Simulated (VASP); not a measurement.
# MgS (Fm-3m) in VASP: elastic constants with r2SCAN

Aim: the elastic constants of MgS with r2SCAN.

All numbers are computed with VASP 6.6.1; they aren't measurements. Logs are shortened: lines on timing, memory, paths and dates and some standing lists are left out, and cuts for length are marked.

### Step 1. The cell of the first run

Symmetry: Fm-3m, No. 225, cubic system. The conventional cell has a = 4.964 Å, b = 4.964 Å, c = 4.964 Å, α = 90.00°, β = 90.00°, γ = 90.00°. Mg (site symmetry m-3m) has 6 S at 2.48 Å within 3.3 Å. S (site symmetry m-3m) has 6 Mg at 2.48 Å within 3.3 Å.

### Step 2. Elastic constants, r2SCAN

File INCAR:

```
SYSTEM = MgS
ALGO     = Normal         ! electronic algorithm
EDIFF    = 1E-8           ! SCF threshold, eV
ENCUT    = 600            ! plane-wave cutoff, eV
IBRION   = 6              ! ionic algorithm
ISIF     = 3              ! what is computed and relaxed
ISMEAR   = 0              ! smearing method
LASPH    = .True.         ! aspherical terms in the spheres
LCHARG   = .True.         ! write CHGCAR
LMIXTAU  = .True.       
LREAL    = .False.        ! projectors in reciprocal space
LWAVE    = .False.        ! write WAVECAR
METAGGA  = R2SCAN         ! meta-GGA
NELM     = 80             ! most SCF steps
NFREE    = 2            
NSW      = 1              ! ionic steps
POTIM    = 0.015          ! step
PREC     = Accurate       ! precision mode
SIGMA    = 0.01           ! smearing width, eV
```

File KPOINTS:

```
k-points
0
Gamma
  8 8 8
  0 0 0
```

File POSCAR:

```
MgS
1.0
    0.0000000000      2.4817635144      2.4817635144
    2.4817635144      0.0000000000      2.4817635144
    2.4817635144      2.4817635144      0.0000000000
Mg S
1 1
Direct
    0.0000000000      0.0000000000      0.0000000000
    0.5000000000      0.5000000000      0.5000000000
```

Potentials or basis: VASP PAW PBE potentials, release 64 (Mg, S).

On the command line:

```bash
$ cat potpaw_PBE.64/Mg/POTCAR potpaw_PBE.64/S/POTCAR > POTCAR
$ mpirun -np 1 vasp_std > vasp.out
```

OUTCAR:

```text
SYSTEM = MgS
   EDIFF = 1E-8
   ENCUT = 600
   IBRION = 6
   ISIF = 3
   ISMEAR = 0
   LASPH = .True.
   LREAL = .False.
   METAGGA = R2SCAN
   NELM = 80
   NFREE = 2
   NSW = 1
   POTIM = 0.015
   PREC = Accurate

 ion  position               nearest neighbor table
   1  0.000  0.000  0.000-   2 2.48   2 2.48   2 2.48   2 2.48   2 2.48   2 2.48
   2  0.500  0.500  0.500-   1 2.48   1 2.48   1 2.48   1 2.48   1 2.48   1 2.48

  LATTYP: Found a face centered cubic cell.
 ALAT       =     4.9635270288

  Lattice vectors:

 A1 = (   0.0000000000,   2.4817635144,   2.4817635144)
 A2 = (   2.4817635144,   0.0000000000,   2.4817635144)
 A3 = (   2.4817635144,   2.4817635144,   0.0000000000)

Analysis of symmetry for initial positions (statically):
=====================================================================
 Subroutine PRICEL returns:
 Original cell was already a primitive cell.

 Routine SETGRP: Setting up the symmetry group for a
 face centered cubic supercell.

 Subroutine GETGRP returns: Found 48 space group operations
 (whereof 48 operations were pure point group operations)
 out of a pool of 48 trial point group operations.

The static configuration has the point symmetry O_h .

Analysis of symmetry for dynamics (positions and initial velocities):
=====================================================================
 Subroutine PRICEL returns:
 Original cell was already a primitive cell.

 Routine SETGRP: Setting up the symmetry group for a
 face centered cubic supercell.

 Subroutine GETGRP returns: Found 48 space group operations
 (whereof 48 operations were pure point group operations)
 out of a pool of 48 trial point group operations.

The dynamic configuration has the point symmetry O_h .

 Subroutine INISYM returns: Found 48 space group operations
 (whereof 48 operations are pure point group operations),
 and found     1 'primitive' translations

----------------------------------------------------------------------------------------

                                     Primitive cell

  volume of cell :      30.5711

  direct lattice vectors                    reciprocal lattice vectors
     0.000000000  2.481763514  2.481763514    -0.201469639  0.201469639  0.201469639
     2.481763514  0.000000000  2.481763514     0.201469639 -0.201469639  0.201469639
     2.481763514  2.481763514  0.000000000     0.201469639  0.201469639 -0.201469639

  length of vectors
     3.509743621  3.509743621  3.509743621     0.348955651  0.348955651  0.348955651

  position of ions in fractional coordinates (direct lattice)
     0.000000000  0.000000000  0.000000000
     0.500000000  0.500000000  0.500000000

  ion indices of the primitive-cell ions
   primitive index   ion index
                 1           1
                 2           2

----------------------------------------------------------------------------------------

 KPOINTS: k-points

Automatic generation of k-mesh.
 Grid dimensions read from file:
 generate k-points for:    8    8    8

 Generating k-lattice:

  Cartesian coordinates                     Fractional coordinates (reciprocal lattice)
[... 102 lines left out ...]

 Free energy of the ion-electron system (eV)
  ---------------------------------------------------
  ext. energy  EPLUGINS =         0.00000000
  ---------------------------------------------------
  free energy    TOTEN  =       -15.33190317 eV

  energy without entropy =      -15.33190317  energy(sigma->0) =      -15.33190317

------------------------ aborting loop because EDIFF is reached ----------------------------------------

  FORCE on cell =-STRESS in cart. coord.  units (eV):
  Direction    XX          YY          ZZ          XY          YZ          ZX
  --------------------------------------------------------------------------------------
  -------------------------------------------------------------------------------------
  Total        2.7640888      2.7640888      2.7640888      0.0000000     -0.0000000     -0.0000000
  in kB      144.8609686    144.8609686    144.8609686      0.0000000     -0.0000000     -0.0000000
  external PRESSURE =     144.8609686 kB  Pullay stress =       0.0000000 kB
[... 89 lines left out ...]
  FREE ENERGIE OF THE ION-ELECTRON SYSTEM (eV)
  ---------------------------------------------------
  free  energy   TOTEN  =       -15.2841720479 eV

  energy  without entropy=      -15.2841720479  energy(sigma->0) =      -15.28417205

[... ionic steps 4 to 14 ...]

--------------------------------------- Ionic step       15  -------------------------------------------

 number of electron       8.0000001 magnetization

------------------------ aborting loop because EDIFF is reached ----------------------------------------
[... 67 lines left out ...]
--------------------------------------- Ionic step       17  -------------------------------------------

 number of electron       8.0000000 magnetization

 Free energy of the ion-electron system (eV)
  ---------------------------------------------------
  ext. energy  EPLUGINS =         0.00000000
  ---------------------------------------------------
  free energy    TOTEN  =       -15.33125411 eV

  energy without entropy =      -15.33125411  energy(sigma->0) =      -15.33125411

 E-fermi :   4.9711     XC(G=0): -10.7339

 val. band max:        4.8590240393   @ k =   0.0000   0.0000   0.0000
 cond. band min:       8.5840809485   @ k =   0.5000   0.5000   0.0000
 fundamental gap:      3.7250569091
 Fermi energy:         4.9711171598

 k-point     1 :       0.0000    0.0000    0.0000
  band No.  band energies     occupation
      1      -9.2399      2.00000
      2       4.8587      2.00000
      3       4.8590      2.00000
      4       4.8590      2.00000
      5      10.7759      0.00000
      6      13.2412      0.00000
      7      13.2412      0.00000
      8      13.2416      0.00000
[... 243 lines left out ...]
 k-point    24 :      -0.3750    0.2500    0.1250
  band No.  band energies     occupation
      1      -7.2398      2.00000
      2      -0.2602      2.00000
      3       2.2232      2.00000
      4       3.3946      2.00000
      5      11.3702      0.00000
      6      11.9037      0.00000
      7      14.4060      0.00000
      8      15.7507      0.00000

 [... further k-points ...]
[... 5 lines left out ...]
  --------------------------------------------------------------------------------------
  -------------------------------------------------------------------------------------
  Total        2.7725718      2.7632039      2.7632039      0.0000000      0.0000000      0.0000000
  in kB      145.3055488    144.8145959    144.8145959      0.0000000      0.0000000      0.0000000
  external PRESSURE =     144.9782468 kB  Pullay stress =       0.0000000 kB
[... 17 lines left out ...]
  FREE ENERGIE OF THE ION-ELECTRON SYSTEM (eV)
  ---------------------------------------------------
  free  energy   TOTEN  =       -15.3312541110 eV

  energy  without entropy=      -15.3312541110  energy(sigma->0) =      -15.33125411

 INTERNAL STRAIN TENSORS FROM STRAINED CELLS
 ============================================

 INTERNAL STRAIN TENSOR FOR ION    1 for displacements in x,y,z  (eV/Angst):
          X           Y           Z          XY          YZ          ZX
  --------------------------------------------------------------------------------
  x    -0.00000     0.00000    -0.00000    -0.00000     0.00000    -0.00000
  y     0.00000     0.00000    -0.00000     0.00000     0.00000    -0.00000
  z    -0.00000    -0.00000    -0.00000    -0.00000     0.00000    -0.00000

 INTERNAL STRAIN TENSORS FROM DISPLACED ATOMS
 ============================================

 INTERNAL STRAIN TENSOR FOR ION    1 for displacements in x,y,z  (eV/Angst):
          X           Y           Z          XY          YZ          ZX
  --------------------------------------------------------------------------------
  x     0.00000     0.00000     0.00000     0.00000     0.00000     0.00000
  y     0.00000     0.00000     0.00000     0.00000     0.00000     0.00000
  z     0.00000     0.00000     0.00000     0.00000     0.00000     0.00000

 INTERNAL STRAIN TENSOR FOR ION    2 for displacements in x,y,z  (eV/Angst):
          X           Y           Z          XY          YZ          ZX
  --------------------------------------------------------------------------------
  x     0.00000     0.00000     0.00000     0.00000     0.00000     0.00000
  y     0.00000     0.00000     0.00000     0.00000     0.00000     0.00000
  z     0.00000     0.00000     0.00000     0.00000     0.00000     0.00000

 Eigenvectors and eigenvalues of the dynamical matrix
 ----------------------------------------------------

   1 f  =   10.074625 THz    63.300738 2PiTHz  336.053331 cm-1    41.665284 meV
             X         Y         Z           dx          dy          dz
      0.000000  0.000000  0.000000     0.000000    0.757112    0.000000
      2.481764  2.481764  2.481764     0.000000   -0.653286    0.000000
[... 21 lines left out ...]
   6 f/i=    0.044572 THz     0.280055 2PiTHz    1.486765 cm-1     0.184335 meV
             X         Y         Z           dx          dy          dz
      0.000000  0.000000  0.000000     0.000000    0.000000   -0.653286
      2.481764  2.481764  2.481764     0.000000    0.000000   -0.757112

--------------------------------------------------------------------------------------------------------

 ELASTIC MODULI CONTR FROM IONIC RELAXATION (kBar)
 Direction    XX          YY          ZZ          XY          YZ          ZX
 --------------------------------------------------------------------------------
 XX           0.0000      0.0000      0.0000      0.0000      0.0000      0.0000
 YY           0.0000      0.0000      0.0000      0.0000      0.0000      0.0000
 ZZ           0.0000      0.0000      0.0000      0.0000      0.0000      0.0000
 XY           0.0000      0.0000      0.0000      0.0000      0.0000      0.0000
 YZ           0.0000      0.0000      0.0000      0.0000      0.0000      0.0000
 ZX           0.0000      0.0000      0.0000      0.0000      0.0000      0.0000
 --------------------------------------------------------------------------------

 TOTAL ELASTIC MODULI (kBar)
 Direction    XX          YY          ZZ          XY          YZ          ZX
 --------------------------------------------------------------------------------
 XX        2649.8030    502.8369    502.8369      0.0000      0.0000      0.0000
 YY         502.8369   2649.8030    502.8369     -0.0000     -0.0000     -0.0000
 ZZ         502.8369    502.8369   2649.8030      0.0000      0.0000      0.0000
 XY           0.0000     -0.0000      0.0000    698.8891      0.0000     -0.0000
 YZ           0.0000     -0.0000      0.0000      0.0000    698.8891      0.0000
 ZX           0.0000     -0.0000      0.0000     -0.0000      0.0000    698.8891
 --------------------------------------------------------------------------------
```

Wall time 23 min (1 thread of Intel Xeon Platinum 8488C (Sapphire Rapids), shared host); peak memory 0.24 GiB.

What came out:

```
Elastic constants C11, C12, C44                         : 279, 65, 70 GPa
Voigt bulk modulus                                      : 136 GPa
Highest phonon frequency at Γ, LO-TO splitting left out : 336 cm⁻¹
```

Phonon frequencies in cm⁻¹ (negative: imaginary):
```
              q point           frequencies
(0.000, 0.000, 0.000)  -1 -1 -1 336 336 336
```

Elastic tensor in Voigt notation (GPa, in the Cartesian axes of the cell as first typed):
```
279  65  65   0   0   0
 65 279  65   0   0   0
 65  65 279   0   0   0
  0   0   0  70   0   0
  0   0   0   0  70   0
  0   0   0   0   0  70
```

Clamped-ion elastic tensor (GPa):
```
279  65  65   0   0   0
 65 279  65   0   0   0
 65  65 279   0   0   0
  0   0   0  70   0   0
  0   0   0   0  70   0
  0   0   0   0   0  70
```

On the elastic constants: the cell is under a pressure of 14.5 GPa, the mean of the first three numbers on the first "in kB" line of OUTCAR. With IBRION = 6, VASP's tables follow a convention in which the nine constants of the upper-left block (C11, C12, …, C33) lack the cell's pressure, while stability, moduli and sound speeds follow from the slopes of stress against strain, which include it. So 14.5 GPa was added to those nine, and the others, such as C44, are unchanged. That makes C11 279 GPa in place of 265, and the Voigt bulk modulus 136 GPa in place of 122. The table in the OUTCAR excerpt is as VASP printed it.

Caveat: the cell is under stress, which shifts elastic constants; the PAW data sets were made with another functional, which shifts forces and pressure a little.
